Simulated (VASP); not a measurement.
Write the native input for VASP 6.6.1 that does the following.

```yaml
Task: single point
Functional: PBE
Potentials_or_basis: VASP PAW PBE potentials, release 64 (Sn_d, C)
Cutoff: 600 eV
k_mesh: 3 × 3 × 4
Occupations: gaussian, width 0.2 eV
Spin: no spin polarisation
Dipole_correction: no
Further_INCAR_settings: ALGO = Normal; EDIFF = 1e-06; NBANDS = 28
```

The structure of Sn2C3 lies in POSCAR:

```
Sn2C3
1.0
    4.7073704382      0.0000000000      0.0000000000
    0.0000000000      4.7073704382      0.0000000000
    0.0000000000      0.0000000000      4.5082315422
Sn C
2 3
Direct
    0.5000000000      0.5000000000      0.0000000000
    0.5000000000      0.5000000000      0.5000000000
    0.0000000000      0.0000000000      0.8363060611
    0.0000000000      0.0000000000      0.1636939389
    0.0000000000      0.0000000000      0.5000000000
```

The cell was generated, and may not be a known phase.

One way to write it, as run:

INCAR

```
PREC = Accurate
ENCUT = 600
EDIFF = 1E-6
ISMEAR = 0
SIGMA = 0.2
LREAL = F
LASPH = T
NELM = 120
ALGO = Normal
ISIF = 2
LWAVE = F
LCHARG = T
GGA = PE
LELF = T
LVHAR = T
NBANDS = 28
GGA_COMPAT = F
```

KPOINTS

```
Automatic mesh
0
Gamma
  3 3 4
```

Potentials or basis: VASP PAW PBE potentials, release 64 (Sn_d, C).

Command:

```bash
$ cat potpaw_PBE.64/Sn_d/POTCAR potpaw_PBE.64/C/POTCAR > POTCAR
$ mpirun -np 1 vasp_std > vasp.out
```

It gave:

* Pressure: -0.3 GPa
* Largest force: 0.018 eV/Å
* Band gap on the k mesh: zero (bands 20 and 21 overlap by 2.17 eV)

Caveat: the k points lie up to 0.44 Å⁻¹ apart, too coarse for converged energies and pressures of a metal; spin-orbit coupling is left out, which moves the levels of the heavy elements.

Run time: 34 s on 1 thread of Intel Xeon 8481C, on a shared host, peak memory 0.23 GiB.
